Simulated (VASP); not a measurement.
Runs of VASP 6.6.1 on HfO2. The structure is that of space group Fm-3m (No. 225), or close to it. The cells are those of the table. 

```tsv
task	cell	gap on the mesh (eV)	pressure (GPa)
single point	a = 3.605 Å, angles 60.0°, 3 atoms	3.76	(a)
relaxation of cell and atoms	relaxed to 8 GPa from a = 3.617 Å, angles 60.0°, 3 atoms	(b)	7.9
relaxation of cell and atoms	relaxed to 4 GPa from a = 3.617 Å, angles 60.0°, 3 atoms	3.84	4.0
single point	a = 3.586 Å, angles 60.0°, 3 atoms	3.80	0.0
relaxation of cell and atoms	relaxed to 2 GPa from a = 3.617 Å, angles 60.0°, 3 atoms	3.82	1.9
relaxation of cell and atoms	relaxed to 6 GPa from a = 3.617 Å, angles 60.0°, 3 atoms	3.86	6.0
```

Alike in all rows: level PBE; potentials or basis VASP PAW PBE potentials, release 64 (Hf_pv, O); no spin polarisation; k mesh 6 × 6 × 6; cutoff (eV) 600; smearing gaussian 0.01 eV.

Task: Estimate the missing entries.

Result: (a) -3.9; (b) 3.88.

Caveats: spin-orbit coupling is left out, which moves the levels of the heavy elements; the cell is relaxed towards a set pressure, so the run minimises the enthalpy, not the energy (at least some runs); the cell stands under tension (at least some runs).

A k mesh can miss the band edges, and the runs leave out spin-orbit coupling on Hf.

Wall time of the runs with 3 atoms in the input: PBE single point (2 runs), 14 to 26 s each; PBE cell relaxation (4 runs), 23 to 98 s each. They ran on one MPI rank of Intel Xeon 8481C. Launch command: `mpirun -np 1 vasp_std > vasp.out`. This isn't a like-for-like benchmark. The hosts were shared with other jobs.
